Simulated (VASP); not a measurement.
# TiTeAs3 (P-6m2) in VASP: a series of runs

The runs below take TiTeAs3 through single point, relaxation of cell and atoms, with PBE.

Everything below comes from runs of VASP 6.6.1. Logs are shortened: lines on timing, memory, paths and dates and some standing lists are left out, and cuts for length are marked.

### 1 The cell of the first run

The structure is hexagonal, space group P-6m2 (No. 187). The conventional cell has a = 4.607 Å, b = 4.607 Å, c = 6.052 Å, α = 90.00°, β = 90.00°, γ = 120.00°. Within 3.5 Å of Ti (site symmetry -6m2) lie 9 As at 2.66 to 2.96 Å. Te (site symmetry -6m2) has 8 As at 3.03 to 3.18 Å and 6 Ti at 4.03 Å within 4.1 Å. Within 3.5 Å of As (site symmetry 3m) lie 5 As at 2.58 to 3.48 Å and 3 Ti at 2.96 Å and 3 Te at 3.18 Å. As (site symmetry -6m2) has 3 Ti at 2.66 Å and 6 As at 2.96 Å and 2 Te at 3.03 Å within 3.5 Å.

The cell was generated, and may not be a known phase.

### 2 Single point, PBE

File INCAR:

```
SYSTEM = TiTeAs3
ALGO = Fast ; EDIFF = 1E-6
ENCUT = 520 ; GGA = PE
ISIF = 2 ; ISMEAR = 0
LASPH = .True. ; LCHARG = .False.
LREAL = .False. ; LWAVE = .False.
NBANDS = 24 ; NELM = 80
PREC = Accurate ; SIGMA = 0.1
```

File KPOINTS:

```
k-points
0
Gamma
  12 12 6
  0 0 0
```

File POSCAR:

```
TiTeAs3
1.0
    4.6066549090      0.0000000000      0.0000000000
   -2.3033274545      3.9894801776      0.0000000000
    0.0000000000      0.0000000000      6.0523742733
Ti Te As
1 1 3
Direct
    0.3333333333      0.6666666667      0.5000000000
    0.6666666667      0.3333333333      0.0000000000
    0.0000000000      0.0000000000      0.7128993982
    0.0000000000      0.0000000000      0.2871006018
    0.6666666667      0.3333333333      0.5000000000
```

Potentials or basis: VASP PAW PBE potentials, release 64 (Ti_sv, Te, As).

The run is started by

```bash
> cat potpaw_PBE.64/Ti_sv/POTCAR potpaw_PBE.64/Te/POTCAR potpaw_PBE.64/As/POTCAR > POTCAR
> mpirun -np 1 vasp_std > vasp.out
```

OUTCAR:

```text
SYSTEM = TiTeAs3
   EDIFF = 1E-6
   ENCUT = 520
   GGA = PE
   ISIF = 2
   ISMEAR = 0
   LASPH = .True.
   LREAL = .False.
   NELM = 80
   PREC = Accurate

 ion  position               nearest neighbor table
   1  0.333  0.667  0.500-   5 2.66   5 2.66   5 2.66
   2  0.667  0.333  0.000-   5 3.03   5 3.03   3 3.18   4 3.18   3 3.18   4 3.18   3 3.18   4 3.18

   3  0.000  0.000  0.713-   4 2.58   2 3.18   2 3.18   2 3.18
   4  0.000  0.000  0.287-   3 2.58   2 3.18   2 3.18   2 3.18
   5  0.667  0.333  0.500-   1 2.66   1 2.66   1 2.66   2 3.03   2 3.03

  LATTYP: Found a hexagonal cell.
 ALAT       =     4.6066549090
 C/A-ratio  =     1.3138327904

  Lattice vectors:

 A1 = (   4.6066549090,   0.0000000000,   0.0000000000)
 A2 = (  -2.3033274545,   3.9894801776,   0.0000000000)
 A3 = (   0.0000000000,   0.0000000000,   6.0523742733)

Analysis of symmetry for initial positions (statically):
=====================================================================
 Subroutine PRICEL returns:
 Original cell was already a primitive cell.

 Routine SETGRP: Setting up the symmetry group for a
 hexagonal supercell.

 Subroutine GETGRP returns: Found 12 space group operations
 (whereof 12 operations were pure point group operations)
 out of a pool of 24 trial point group operations.

The static configuration has the point symmetry D_3h.

Analysis of symmetry for dynamics (positions and initial velocities):
=====================================================================
 Subroutine PRICEL returns:
 Original cell was already a primitive cell.

 Routine SETGRP: Setting up the symmetry group for a
 hexagonal supercell.

 Subroutine GETGRP returns: Found 12 space group operations
 (whereof 12 operations were pure point group operations)
 out of a pool of 24 trial point group operations.

The dynamic configuration has the point symmetry D_3h.

 Subroutine INISYM returns: Found 12 space group operations
 (whereof 12 operations are pure point group operations),
 and found     1 'primitive' translations

----------------------------------------------------------------------------------------

                                     Primitive cell

  volume of cell :     111.2315

  direct lattice vectors                    reciprocal lattice vectors
     4.606654909  0.000000000  0.000000000     0.217077254  0.125329611  0.000000000
    -2.303327455  3.989480178  0.000000000     0.000000000  0.250659223  0.000000000
     0.000000000  0.000000000  6.052374273     0.000000000  0.000000000  0.165224415

  length of vectors
     4.606654909  4.606654909  6.052374273     0.250659223  0.250659223  0.165224415

  position of ions in fractional coordinates (direct lattice)
     0.333333333  0.666666667  0.500000000
     0.666666667  0.333333333  0.000000000
     0.000000000  0.000000000  0.712899398
     0.000000000  0.000000000  0.287100602
     0.666666667  0.333333333  0.500000000

  ion indices of the primitive-cell ions
   primitive index   ion index
                 1           1
                 2           2
                 3           3
                 4           4
                 5           5

----------------------------------------------------------------------------------------

 KPOINTS: k-points

Automatic generation of k-mesh.
 Grid dimensions read from file:
 generate k-points for:   12   12    6

 Generating k-lattice:

  Cartesian coordinates                     Fractional coordinates (reciprocal lattice)
     0.018089771  0.010444134  0.000000000     0.083333333  0.000000000  0.000000000
     0.000000000  0.020888269  0.000000000     0.000000000  0.083333333  0.000000000
     0.000000000  0.000000000  0.027537403     0.000000000  0.000000000  0.166666667

  Length of vectors
     0.020888269  0.020888269  0.027537403

  Shift w.r.t. Gamma in fractional coordinates (k-lattice)
     0.000000000  0.000000000  0.000000000

 Subroutine IBZKPT returns following result:
 ===========================================

 Found     76 irreducible k-points:

 Following reciprocal coordinates:
            Coordinates               Weight
  0.000000  0.000000  0.000000      1.000000
  0.083333 -0.000000  0.000000      6.000000
  0.166667  0.000000  0.000000      6.000000
  0.250000  0.000000  0.000000      6.000000
  0.333333 -0.000000  0.000000      6.000000
  0.416667 -0.000000  0.000000      6.000000
[... 16 lines left out ...]
  0.250000  0.000000  0.166667     12.000000
  0.333333 -0.000000  0.166667     12.000000
 [... further k-points ...]
   k-points           NKPTS =     76   k-points in BZ     NKDIM =     76   number of bands    NBANDS=     24
   number of dos      NEDOS =    301   number of ions     NIONS =      5
   total plane-waves  NPLWV =  62208
   dimension x,y,z NGX =    36 NGY =   36 NGZ =   48
   dimension x,y,z NGXF=    72 NGYF=   72 NGZF=   96
   ions per type =               1   1   3
   NGX,Y,Z   is equivalent  to a cutoff of  12.99, 12.99, 13.18 a.u.
   NGXF,Y,Z  is equivalent  to a cutoff of  25.98, 25.98, 26.37 a.u.
 SYSTEM =  TiTeAs3
   PREC   = accura    normal or accurate (medium, high low for compatibility)
   ISTART =      0    job   : 0-new  1-cont  2-samecut
   ICHARG =      2    charge: 1-file 2-atom 10-const
   ISPIN  =      1    spin polarized calculation?
   LNONCOLLINEAR =      F non collinear calculations
   LSORBIT =      F    spin-orbit coupling
   LASPH  =      T    aspherical Exc in radial PAW
   ENCUT  =  520.0 eV  38.22 Ry    6.18 a.u.   8.57  8.57 11.25*2*pi/ulx,y,z
   NELM   =     80;   NELMIN=  2; NELMDL= -5     # of ELM steps
   EDIFF  = 0.1E-05   stopping-criterion for ELM
   LREAL  =      F    real-space projection
   EDIFFG = 0.1E-04   stopping-criterion for IOM
   NSW    =      0    number of steps for IOM
   IBRION =     -1    ionic relax: 0-MD 1-quasi-New 2-CG
   NFREE  =      0    steps in history (QN), initial steepest desc. (CG)
   ISIF   =      2    stress and relaxation
   ISYM   =      2    0-nonsym 1-usesym 2-fastsym
   POTIM  = 0.5000    time-step for ionic-motion
   TEBEG  =    0.0;   TEEND  =   0.0 temperature during run
   PSTRESS=    0.0 pullay stress
   NELECT =      33.0000    total number of electrons
   NUPDOWN=      -1.0000    fix difference up-down
   EMIN   =  10.00;   EMAX   =-10.00  energy-range for DOS
   EFERMI =   0.00;   METHOD = LEGACY
   ISMEAR =     0;   SIGMA  =   0.10  broadening in eV -4-tet -1-fermi 0-gaus
   EFERMI_NEDOS =   21; number of points for ismear=-14 and -15
   IALGO  =     68    algorithm
   IMIX   =      4    mixing-type and parameters
     AMIX     =   0.40;   BMIX     =  1.00
     AMIX_MAG =   1.60;   BMIX_MAG =  1.00
  volume/ion in A,a.u.               =      22.25       150.13
  Fermi-wavevector in a.u.,A,eV,Ry     =   1.091868  2.063332 16.220542  1.192176
  Thomas-Fermi vector in A             =   2.228122
   LORBIT       =      0    0 simple, 1 ext, 2 COOP (PROOUT), +10 PAW based schemes
   GGA     = PE    functional components
   LHFCALC =     F    Hartree Fock is set to
   AEXX    =    0.0000 exact exchange contribution
   IVDW    =     0    specifies the selected vdW correction
   LEPSILON=     F    determine dielectric tensor
   LRPA    =     F    only Hartree local field effects (RPA)
 non-spin polarized calculation
 RMM-DIIS sequential band-by-band and
 Gauss-broadening in eV      SIGMA  =   0.10
  energy-cutoff  :      520.00
  volume of cell :      111.23
 maximum number of plane-waves:      3028
 NGX is ok and might be reduce to    36

 number of electron      32.9999994 magnetization

 Free energy of the ion-electron system (eV)
  ---------------------------------------------------
  ext. energy  EPLUGINS =         0.00000000
  ---------------------------------------------------
  free energy    TOTEN  =       -23.92709812 eV

  energy without entropy =      -23.90731714  energy(sigma->0) =      -23.91720763

 E-fermi :   6.2410     XC(G=0): -10.1697

 val. band max:        6.2379461426   @ k =   0.4167   0.1667   0.1667
 cond. band min:       6.2451935399   @ k =   0.4167   0.0833   0.3333
 fundamental gap:      0.0072473973
 Fermi energy:         6.2410413836

 k-point     1 :       0.0000    0.0000    0.0000
  band No.  band energies     occupation
      1     -50.9200      2.00000
      2     -27.4362      2.00000
      3     -27.0556      2.00000
      4     -27.0556      2.00000
      5      -7.8209      2.00000
      6      -4.4026      2.00000
[... 16 lines left out ...]
     23       9.4656      0.00000
     24       9.4677      0.00000

 k-point     2 :       0.0833   -0.0000    0.0000
  band No.  band energies     occupation
      1     -50.9200      2.00000
      2     -27.4361      2.00000
      3     -27.0561      2.00000
      4     -27.0557      2.00000
      5      -7.7684      2.00000
      6      -4.3836      2.00000
[... 16 lines left out ...]
     23       9.4084      0.00000
     24       9.4384      0.00000

 k-point     3 :       0.1667    0.0000    0.0000
  band No.  band energies     occupation
      1     -50.9199      2.00000
      2     -27.4360      2.00000
      3     -27.0576      2.00000
      4     -27.0560      2.00000
      5      -7.6138      2.00000
      6      -4.3476      2.00000
[... 16 lines left out ...]
     23       9.2850      0.00000
     24       9.4461      0.00000
[... 514 lines left out ...]
 k-point    23 :       0.2500    0.0000    0.1667
  band No.  band energies     occupation
      1     -50.9199      2.00000
      2     -27.4358      2.00000
      3     -27.0596      2.00000
      4     -27.0565      2.00000
      5      -7.2754      2.00000
      6      -4.8335      2.00000
[... 16 lines left out ...]
     23       9.2586      0.00000
     24       9.6697      0.00000

 k-point    24 :       0.3333   -0.0000    0.1667
  band No.  band energies     occupation
      1     -50.9198      2.00000
      2     -27.4357      2.00000
      3     -27.0616      2.00000
      4     -27.0570      2.00000
      5      -6.9559      2.00000
      6      -4.8261      2.00000
[... 16 lines left out ...]
     23       9.1697      0.00000
     24      10.3929      0.00000

 [... further k-points ...]

------------------------ aborting loop because EDIFF is reached ----------------------------------------

  FORCE on cell =-STRESS in cart. coord.  units (eV):
  Direction    XX          YY          ZZ          XY          YZ          ZX
  --------------------------------------------------------------------------------------
  -------------------------------------------------------------------------------------
  Total        0.0432601      0.0432601      0.0463996     -0.0000000      0.0000000      0.0000000
  in kB        0.6231178      0.6231178      0.6683389     -0.0000000      0.0000000      0.0000000
  external PRESSURE =       0.6381915 kB  Pullay stress =       0.0000000 kB

 VOLUME and BASIS-vectors are now :
 -----------------------------------------------------------------------------
  energy-cutoff  :      520.00
  volume of cell :      111.23
      direct lattice vectors                 reciprocal lattice vectors
     4.606654909  0.000000000  0.000000000     0.217077254  0.125329611  0.000000000
    -2.303327455  3.989480178  0.000000000     0.000000000  0.250659223  0.000000000
     0.000000000  0.000000000  6.052374273     0.000000000  0.000000000  0.165224415

 POSITION                                       TOTAL-FORCE (eV/Angst)
 -----------------------------------------------------------------------------------
     -0.00000      2.65965      3.02619        -0.000000      0.000000      0.000000
      2.30333      1.32983      0.00000        -0.000000      0.000000      0.000000
      0.00000      0.00000      4.31473        -0.000000      0.000000      0.031368
      0.00000      0.00000      1.73764        -0.000000      0.000000     -0.031368
      2.30333      1.32983      3.02619         0.000000     -0.000000      0.000000
 -----------------------------------------------------------------------------------
    total drift:                                0.000001     -0.000000     -0.000000

  FREE ENERGIE OF THE ION-ELECTRON SYSTEM (eV)
  ---------------------------------------------------
  free  energy   TOTEN  =       -23.9270981172 eV

  energy  without entropy=      -23.9073171435  energy(sigma->0) =      -23.91720763
```

Run time: 13 min. Hardware: 1 thread of Oxide Virtual Turin-like, shared host; peak memory 0.36 GiB.

Results:

```yaml
Free_energy: -23.9271 eV
Pressure: 0.1 GPa
Largest_force: 0.031 eV/Å
Band_gap_on_the_k_mesh: zero (an odd number of electrons rules out a gap without spin polarisation)
```

Forces in eV/Å, atoms in the order of the input:
```
Ti   0.000  0.000  0.000
Te   0.000  0.000  0.000
As   0.000  0.000  0.031
As   0.000  0.000 -0.031
As   0.000  0.000  0.000
```

Caveat: spin-orbit coupling is left out, which moves the levels of the heavy elements; an odd number of electrons without spin polarisation forces a metal; a magnetic or distorted state may lie lower.

(Part 1 of 2 ends here.)
